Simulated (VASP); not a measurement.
# SnTe (Fm-3m) in VASP: settings compared

The runs below take SnTe through single point, with r2SCAN+rVV10, PBEsol.

Program: VASP 6.6.1. These are calculated values, not measurements. Logs are shortened: lines on timing, memory, paths and dates and some standing lists are left out, and cuts for length are marked.

### Step 1. The cell of the first run

Symmetry: Fm-3m, No. 225, cubic system. Conventional cell: a = 6.337 Å, b = 6.337 Å, c = 6.337 Å, α = 90.00°, β = 90.00°, γ = 90.00°. Within 4.2 Å of Sn (site symmetry m-3m) lie 6 Te at 3.17 Å. Te (site symmetry m-3m) has 6 Sn at 3.17 Å within 4.2 Å.

### Step 2. Single point, r2SCAN+rVV10

The input, POSCAR:

```
SnTe
1.0
    0.0000000000      3.1682712016      3.1682712016
    3.1682712016      0.0000000000      3.1682712016
    3.1682712016      3.1682712016      0.0000000000
Sn Te
1 1
Direct
    0.0000000000      0.0000000000      0.0000000000
    0.5000000000      0.5000000000      0.5000000000
```

The input, INCAR.step1:

```
SYSTEM = SnTe
  ALGO = Normal
  EDIFF = 1E-5
  ENCUT = 550
  GGA = PE
  GGA_COMPAT = .FALSE.
  ISMEAR = -1
  LASPH = .TRUE.
  LCHARG = .FALSE.
  LREAL = .FALSE.
  LWAVE = .TRUE.
  NBANDS = 17
  NELM = 120
  PREC = Accurate
  SIGMA = 0.03
```

The input, INCAR.step2:

```
SYSTEM = SnTe
  ALGO = Normal
  BPARAM = 11.95
  CPARAM = 0.0093
  EDIFF = 1E-6
  ENCUT = 550
  GGA_COMPAT = .FALSE.
  ISIF = 2
  ISMEAR = -1
  ISTART = 1
  IVDW_NL = 2
  LASPH = .TRUE.
  LCHARG = .FALSE.
  LMIXTAU = .TRUE.
  LREAL = .FALSE.
  LUSE_VDW = .TRUE.
  LWAVE = .FALSE.
  METAGGA = R2SCAN
  NBANDS = 17
  NELM = 120
  PREC = Accurate
  SIGMA = 0.03
```

The input, KPOINTS:

```
k-points
0
G
  6 6 6
  0 0 0
```

Potentials or basis: VASP PAW PBE potentials, release 64 (Sn_d, Te).

Launch:

```bash
cat potpaw_PBE.64/Sn_d/POTCAR potpaw_PBE.64/Te/POTCAR > POTCAR
cp INCAR.step1 INCAR
mpirun -np 1 vasp_std > vasp.out
cp INCAR.step2 INCAR
mpirun -np 1 vasp_std > vasp.out
```

OUTCAR:

```text
SYSTEM = SnTe
   BPARAM = 11.95
   EDIFF = 1E-6
   ENCUT = 550
   ISIF = 2
   ISMEAR = -1
   ISTART = 1
   IVDW_NL = 2
   LASPH = .TRUE.
   LREAL = .FALSE.
   METAGGA = R2SCAN
   NELM = 120
   PREC = Accurate

 ion  position               nearest neighbor table
   1  0.000  0.000  0.000-   2 3.17   2 3.17   2 3.17   2 3.17   2 3.17   2 3.17
   2  0.500  0.500  0.500-   1 3.17   1 3.17   1 3.17   1 3.17   1 3.17   1 3.17

  LATTYP: Found a face centered cubic cell.
 ALAT       =     6.3365424032

  Lattice vectors:

 A1 = (   0.0000000000,   3.1682712016,   3.1682712016)
 A2 = (   3.1682712016,   0.0000000000,   3.1682712016)
 A3 = (   3.1682712016,   3.1682712016,   0.0000000000)

Analysis of symmetry for initial positions (statically):
=====================================================================
 Subroutine PRICEL returns:
 Original cell was already a primitive cell.

 Routine SETGRP: Setting up the symmetry group for a
 face centered cubic supercell.

 Subroutine GETGRP returns: Found 48 space group operations
 (whereof 48 operations were pure point group operations)
 out of a pool of 48 trial point group operations.

The static configuration has the point symmetry O_h .

Analysis of symmetry for dynamics (positions and initial velocities):
=====================================================================
 Subroutine PRICEL returns:
 Original cell was already a primitive cell.

 Routine SETGRP: Setting up the symmetry group for a
 face centered cubic supercell.

 Subroutine GETGRP returns: Found 48 space group operations
 (whereof 48 operations were pure point group operations)
 out of a pool of 48 trial point group operations.

The dynamic configuration has the point symmetry O_h .

 Subroutine INISYM returns: Found 48 space group operations
 (whereof 48 operations are pure point group operations),
 and found     1 'primitive' translations

----------------------------------------------------------------------------------------

                                     Primitive cell

  volume of cell :      63.6058

  direct lattice vectors                    reciprocal lattice vectors
     0.000000000  3.168271202  3.168271202    -0.157814773  0.157814773  0.157814773
     3.168271202  0.000000000  3.168271202     0.157814773 -0.157814773  0.157814773
     3.168271202  3.168271202  0.000000000     0.157814773  0.157814773 -0.157814773

[... 72 lines left out ...]
   ENCUT  =  550.0 eV  40.42 Ry    6.36 a.u.   8.57  8.57  8.57*2*pi/ulx,y,z
   NELM   =    120;   NELMIN=  2; NELMDL=  0     # of ELM steps
   EDIFF  = 0.1E-05   stopping-criterion for ELM
   LREAL  =      F    real-space projection
   EDIFFG = 0.1E-04   stopping-criterion for IOM
   NSW    =      0    number of steps for IOM
   IBRION =     -1    ionic relax: 0-MD 1-quasi-New 2-CG
   NFREE  =      0    steps in history (QN), initial steepest desc. (CG)
   ISIF   =      2    stress and relaxation
   ISYM   =      2    0-nonsym 1-usesym 2-fastsym
   POTIM  = 0.5000    time-step for ionic-motion
   TEBEG  =    0.0;   TEEND  =   0.0 temperature during run
   PSTRESS=    0.0 pullay stress
   NELECT =      20.0000    total number of electrons
   NUPDOWN=      -1.0000    fix difference up-down
   EMIN   =  10.00;   EMAX   =-10.00  energy-range for DOS
   EFERMI =   0.00;   METHOD = LEGACY
   ISMEAR =    -1;   SIGMA  =   0.03  broadening in eV -4-tet -1-fermi 0-gaus
   EFERMI_NEDOS =   21; number of points for ismear=-14 and -15
   IALGO  =     38    algorithm
   IMIX   =      4    mixing-type and parameters
     AMIX     =   0.40;   BMIX     =  1.00
     AMIX_MAG =   1.60;   BMIX_MAG =  1.00
  volume/ion in A,a.u.               =      31.80       214.62
  Fermi-wavevector in a.u.,A,eV,Ry     =   1.113232  2.103704 16.861513  1.239286
  Thomas-Fermi vector in A             =   2.249815
   LORBIT       =      0    0 simple, 1 ext, 2 COOP (PROOUT), +10 PAW based schemes
   METAGGA = R2SCAN    functional components
   LHFCALC =     F    Hartree Fock is set to
   AEXX    =    0.0000 exact exchange contribution
   IVDW_NL    =     2    kernel type
   BPARAM     =11.9500
   IVDW    =     0    specifies the selected vdW correction
   LEPSILON=     F    determine dielectric tensor
   LRPA    =     F    only Hartree local field effects (RPA)
 non-spin polarized calculation
  energy-cutoff  :      550.00
  volume of cell :       63.61
 maximum number of plane-waves:      1892
 NGX is ok and might be reduce to    36

 number of electron      20.0000000 magnetization

 Free energy of the ion-electron system (eV)
  ---------------------------------------------------
  ext. energy  EPLUGINS =         0.00000000
  ---------------------------------------------------
  free energy    TOTEN  =       -50.14634143 eV

  energy without entropy =      -50.14499457  energy(sigma->0) =      -50.14566800

 E-fermi :   6.8664     XC(G=0): -10.0332

 val. band max:        6.8394082331   @ k =   0.5000   0.0000   0.0000
 cond. band min:       6.8934705156   @ k =   0.5000   0.0000   0.0000
 fundamental gap:      0.0540622825
 Fermi energy:         6.8663532086

 k-point     1 :       0.0000    0.0000    0.0000
  band No.  band energies     occupation
      1     -15.9326      2.00000
      2     -15.9326      2.00000
      3     -15.9222      2.00000
      4     -15.9222      2.00000
      5     -15.9222      2.00000
      6      -6.5786      2.00000
[... 297 lines left out ...]
      4     -15.9152      2.00000
      5     -15.9115      2.00000
      6      -4.8708      2.00000
[... 9 lines left out ...]
     16      17.1867      0.00000
     17      18.3275      0.00000

------------------------ aborting loop because EDIFF is reached ----------------------------------------

  FORCE on cell =-STRESS in cart. coord.  units (eV):
  Direction    XX          YY          ZZ          XY          YZ          ZX
  --------------------------------------------------------------------------------------
  -------------------------------------------------------------------------------------
  Total        0.0558259      0.0558259      0.0558259     -0.0000000      0.0000000      0.0000000
  in kB        1.4062064      1.4062064      1.4062064     -0.0000000      0.0000000      0.0000000
  external PRESSURE =       1.4062064 kB  Pullay stress =       0.0000000 kB

 VOLUME and BASIS-vectors are now :
 -----------------------------------------------------------------------------
  energy-cutoff  :      550.00
  volume of cell :       63.61
      direct lattice vectors                 reciprocal lattice vectors
     0.000000000  3.168271202  3.168271202    -0.157814773  0.157814773  0.157814773
     3.168271202  0.000000000  3.168271202     0.157814773 -0.157814773  0.157814773
     3.168271202  3.168271202  0.000000000     0.157814773  0.157814773 -0.157814773

 POSITION                                       TOTAL-FORCE (eV/Angst)
 -----------------------------------------------------------------------------------
      0.00000      0.00000      0.00000         0.000000      0.000000      0.000000
      3.16827      3.16827      3.16827         0.000000      0.000000     -0.000000
 -----------------------------------------------------------------------------------
    total drift:                               -0.000000      0.000000      0.000000

  FREE ENERGIE OF THE ION-ELECTRON SYSTEM (eV)
  ---------------------------------------------------
  free  energy   TOTEN  =       -50.1463414264 eV

  energy  without entropy=      -50.1449945738  energy(sigma->0) =      -50.14566800
```

OUTCAR.step1:

```text
SYSTEM = SnTe
   EDIFF = 1E-5
   ENCUT = 550
   GGA = PE
   ISMEAR = -1
   LASPH = .TRUE.
   LREAL = .FALSE.
[... 529 lines left out ...]
      0.00000      0.00000      0.00000         0.000000      0.000000     -0.000000
      3.16827      3.16827      3.16827        -0.000000     -0.000000      0.000000
 -----------------------------------------------------------------------------------
    total drift:                               -0.000000      0.000000      0.000000

  FREE ENERGIE OF THE ION-ELECTRON SYSTEM (eV)
  ---------------------------------------------------
  free  energy   TOTEN  =        -7.5548621893 eV

  energy  without entropy=       -7.5534824096  energy(sigma->0) =       -7.55417230
```

OSZICAR.step1:

```text
N       E                     dE             d eps       ncg     rms          rms(c)
DAV:   1     0.125864440601E+03    0.12586E+03   -0.97340E+03   544   0.139E+03
DAV:   2     0.375494370051E+01   -0.12211E+03   -0.11863E+03   576   0.331E+02
DAV:   3    -0.728576192485E+01   -0.11041E+02   -0.10965E+02   669   0.898E+01
DAV:   4    -0.759798108930E+01   -0.31222E+00   -0.31188E+00   641   0.154E+01
DAV:   5    -0.761065190202E+01   -0.12671E-01   -0.12670E-01   809   0.304E+00    0.475E+00
DAV:   6    -0.755351179977E+01    0.57140E-01   -0.12994E-01   711   0.240E+00    0.305E+00
DAV:   7    -0.755457711390E+01   -0.10653E-02   -0.53408E-02   687   0.112E+00    0.827E-01
DAV:   8    -0.755472545676E+01   -0.14834E-03   -0.72164E-03   683   0.677E-01    0.185E-01
DAV:   9    -0.755487240848E+01   -0.14695E-03   -0.60809E-04   718   0.232E-01    0.321E-02
DAV:  10    -0.755485785650E+01    0.14552E-04   -0.96407E-05   732   0.847E-02    0.173E-02
DAV:  11    -0.755486218932E+01   -0.43328E-05   -0.43398E-05   663   0.528E-02
   1 F= -.75548622E+01 E0= -.75541723E+01  d E =-.137978E-02
```

Wall time 3.3 min (1 thread of Intel Xeon 8481C, shared host); peak memory 0.39 GiB.

Results:

| Property | Result |
| --- | --- |
| Free energy | -50.1463 eV |
| Pressure | 0.1 GPa |
| Band gap on the k mesh | 0.05 eV |

Caveat: semilocal functionals underestimate gaps, and a narrow one can read as zero; the PAW data sets were made with another functional, which shifts forces and pressure a little; spin-orbit coupling is left out, which moves the levels of the heavy elements. A k mesh can miss the band edges.

### Step 3. Single point, r2SCAN+rVV10

POSCAR is that of step 2.

The input, INCAR.step1:

```
ALGO = Normal ; EDIFF = 1E-5
ENCUT = 550 ; GGA = PE
GGA_COMPAT = False ; ISMEAR = -1
LASPH = True ; LCHARG = False
LREAL = False ; LWAVE = True
NBANDS = 17 ; NELM = 120
PREC = Accurate ; SIGMA = 0.03
```

The input, INCAR.step2:

```
ALGO = Normal ; BPARAM = 11.95
CPARAM = 0.0093 ; EDIFF = 1E-6
ENCUT = 550 ; GGA_COMPAT = False
ISIF = 2 ; ISMEAR = -1
ISTART = 1 ; IVDW_NL = 2
LASPH = True ; LCHARG = True
LELF = True ; LMIXTAU = True
LREAL = False ; LUSE_VDW = True
LVHAR = True ; LWAVE = False
METAGGA = R2SCAN ; NBANDS = 17
NELM = 120 ; PREC = Accurate
SIGMA = 0.03
```

The input, KPOINTS:

```
k-points
0
Gamma
  8 8 8
```

Potentials or basis: VASP PAW PBE potentials, release 64 (Sn_d, Te).

Launch:

```bash
cat potpaw_PBE.64/Sn_d/POTCAR potpaw_PBE.64/Te/POTCAR > POTCAR
cp INCAR.step1 INCAR
mpirun -np 1 vasp_std > vasp.out
cp INCAR.step2 INCAR
mpirun -np 1 vasp_std > vasp.out
```

It took 2.9 min on 1 thread of Intel Xeon 8481C, shared host; peak memory 0.4 GiB.

It converged, with:

* Free energy: -50.1490 eV
* Pressure: 0.1 GPa
* Band gap on the k mesh: 0.06 eV

Levels at points of the mesh, in eV from the valence-band top:
```
           k point  band 8  band 9  band 10  band 11  band 12  band 13
(0.00, 0.00, 0.00)   -2.48   -2.48    -2.48     3.35     3.35     3.35
(0.50, 0.00, 0.00)   -2.12   -2.12     0.00     0.06     0.25     0.25
(0.50, 0.50, 0.00)   -5.92   -4.09    -4.09     2.28     4.99     4.99
```

Caveat: semilocal functionals underestimate gaps, and a narrow one can read as zero; the PAW data sets were made with another functional, which shifts forces and pressure a little; spin-orbit coupling is left out, which moves the levels of the heavy elements. A k mesh can miss the band edges.

### Step 4. Single point, PBEsol

This run uses another cell than the first one, of 31.05 Å³/atom.

The input, INCAR:

```
PREC = Accurate
ENCUT = 500
EDIFF = 1E-6
ISMEAR = -1
SIGMA = 0.03
LREAL = F
LASPH = T
NELM = 120
ALGO = Normal
ISIF = 2
LWAVE = F
LCHARG = T
GGA = PS
LELF = T
LVHAR = T
NBANDS = 17
GGA_COMPAT = F
```

The input, KPOINTS:

```
regular mesh
0
Gamma
  6 6 6
```

The input, POSCAR:

```
SnTe
1.0
    0.0000000000      3.1430711078      3.1430711078
    3.1430711078      0.0000000000      3.1430711078
    3.1430711078      3.1430711078      0.0000000000
Sn Te
1 1
Direct
    0.0000000000      0.0000000000      0.0000000000
    0.5000000000      0.5000000000      0.5000000000
```

Launch:

```bash
cat potpaw_PBE.64/Sn_d/POTCAR potpaw_PBE.64/Te/POTCAR > POTCAR
mpirun -np 1 vasp_std > vasp.out
```

Run time: 7.9 s. Hardware: 1 thread of Intel Xeon 8481C, shared host; peak memory 0.18 GiB.

Results (log left out):

| Property | Result |
| --- | --- |
| Free energy | -8.3410 eV |
| Pressure | 0.0 GPa |
| Band gap on the k mesh | 0.16 eV |

Levels at points of the mesh, in eV from the valence-band top:
```csv
k point,band 6,band 7,band 8,band 9,band 10,band 11,band 12,band 13,band 14,band 15
"(0.00, 0.00, 0.00)",-12.82,-4.63,-2.10,-2.10,-2.10,3.40,3.40,3.40,4.76,4.76
"(0.50, 0.00, 0.00)",-11.51,-8.34,-1.76,-1.76,0.00,0.16,0.39,0.39,7.76,8.79
"(0.50, 0.50, 0.00)",-11.20,-6.45,-5.60,-3.73,-3.73,2.13,5.01,5.01,6.48,9.11
```

Caveat: semilocal functionals underestimate gaps, and a narrow one can read as zero; the PAW data sets were made with another functional, which shifts forces and pressure a little; spin-orbit coupling is left out, which moves the levels of the heavy elements.

### Step 5. Summary

| level | cell | k mesh | cutoff (eV) | gap on the mesh (eV) | pressure (GPa) |
| --- | --- | --- | --- | --- | --- |
| r2SCAN+rVV10 | a = 4.481 Å, angles 60.0°, 2 atoms | 6 × 6 × 6 | 550 | 0.05 | 0.1 |
| r2SCAN+rVV10 | a = 4.481 Å, angles 60.0°, 2 atoms | 8 × 8 × 8 | 550 | 0.06 | 0.1 |
| PBEsol | a = 4.445 Å, angles 60.0°, 2 atoms | 6 × 6 × 6 | 500 | 0.16 | 0.0 |

Alike in all rows: task single point; potentials or basis VASP PAW PBE potentials, release 64 (Sn_d, Te); no spin polarisation; smearing fermi-dirac 0.03 eV.

Caveats: semilocal functionals underestimate gaps, and a narrow one can read as zero; the PAW data sets were made with another functional, which shifts forces and pressure a little; spin-orbit coupling is left out, which moves the levels of the heavy elements.

Total energies depend on the potentials used, so only differences within one code and one set of settings carry meaning.
